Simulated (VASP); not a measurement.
Write the native input for VASP 6.6.1 that does the following.

* Task: single point
* Functional: PBE
* Potentials or basis: VASP PAW PBE potentials, release 64 (Ce)
* Cutoff: 500 eV
* k mesh: 11 × 11 × 11
* Occupations: gaussian, width 0.3 eV
* Spin: collinear spin, ferromagnetic start
* Starting moments: [1.0] μB
* Dipole correction: no
* Further INCAR settings: ALGO = Normal; EDIFF = 1e-06; NBANDS = 16

The structure of Ce lies in POSCAR:

```
Ce
1.0
    0.0000000000      2.3680617045      2.3680617045
    2.3680617045      0.0000000000      2.3680617045
    2.3680617045      2.3680617045      0.0000000000
Ce
1
Direct
    0.0000000000      0.0000000000      0.0000000000
```

The input as run:

INCAR

```
SYSTEM = Ce
ALGO = Normal ; EDIFF = 1E-6
ENCUT = 500 ; GGA = PE
GGA_COMPAT = .FALSE. ; ISIF = 2
ISMEAR = 0 ; ISPIN = 2
LASPH = .TRUE. ; LCHARG = .FALSE.
LMAXMIX = 6 ; LORBIT = 11
LREAL = .FALSE. ; LWAVE = .FALSE.
MAGMOM = 1 ; NBANDS = 16
NELM = 200 ; PREC = Accurate
SIGMA = 0.3
```

KPOINTS

```
k-points
0
G
  11 11 11
  0 0 0
```

Potentials or basis: VASP PAW PBE potentials, release 64 (Ce).

Run with:

```sh
$ cat potpaw_PBE.64/Ce/POTCAR > POTCAR
$ mpirun -np 1 vasp_std > vasp.out
```

It gave:

The pressure is 0.6 GPa and the band gap on the k mesh is zero (filled and empty bands overlap). The net moment is 0.00 μB per cell and the valence electrons inside the program's atomic spheres are Ce 9.92.

Caveat: the magnetic or orbital state may not be the lowest; so wide a smearing shifts energies and pressures; the moments typed at the start vanished in this run; spin-orbit coupling is left out, which moves the levels of the heavy elements; semilocal functionals describe open f shells poorly, which spoils levels, moments and volumes.

Run time: 32 s on 1 thread of Intel Xeon 8481C (shared host), peak memory 0.18 GiB.
